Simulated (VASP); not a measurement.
Input of a VASP 6.6.1 run:

INCAR

```
SYSTEM = ScAsSe4
PREC = Accurate
ENCUT = 500
EDIFF = 1E-7
ISMEAR = 0
SIGMA = 0.15
LREAL = .FALSE.
LASPH = .TRUE.
NELM = 120
ALGO = Normal
ISIF = 3
LWAVE = .FALSE.
LCHARG = .FALSE.
GGA = PE
IBRION = 2
NSW = 36
EDIFFG = -0.08
GGA_COMPAT = .FALSE.
NELMIN = 4
```

Contents of KPOINTS:

```
regular mesh
0
G
  4 4 1
  0 0 0
```

Contents of POSCAR:

```
ScAsSe4
1.0
    3.2721136500      0.0000000000      0.0000000000
   -1.6360568300      2.8337335500      0.0000000000
    0.0000000000      0.0000000000     22.3387432300
Sc As Se
1 1 4
Direct
    0.3333333300      0.6666666700      0.4510842000
    0.0000000000      0.0000000000      0.1507937500
    0.0000000000      0.0000000000      0.5246478300
    0.3333333300      0.6666666700      0.0770303800
    0.3333333300      0.6666666700      0.2245993600
    0.0000000000      0.0000000000      0.3774495100
```

Potentials or basis: VASP PAW PBE potentials, release 64 (Sc_sv, As, Se).

The run is started by

```console
$ cat potpaw_PBE.64/Sc_sv/POTCAR potpaw_PBE.64/As/POTCAR potpaw_PBE.64/Se/POTCAR > POTCAR
$ mpirun -np 1 vasp_std > vasp.out
```

(1) Estimate the space group after relaxing (to 0.1 Å).

(2) What does it give for the band gap on the k mesh?

(3) Estimate the relaxed cell.

Results:

(1) P3m1 (No. 156).

(2) zero (bands 20 and 21 overlap by 1.15 eV).

(3) a = 3.531 Å, b = 3.531 Å, c = 23.652 Å, α = 90.00°, β = 90.00°, γ = 120.00°.

Caveat: the k points lie up to 0.51 Å⁻¹ apart in the final cell, too coarse for converged energies and pressures of a metal; there is no dipole correction, which matters where the two faces differ; the relaxation moved the vacuum too, so the length across it says nothing of the material.

The PBE cell relaxation behind this (6 atoms in its input) needed 8.9 min of wall time on one MPI rank of Intel Xeon 8481C. The host was shared with other jobs, which can slow a run.
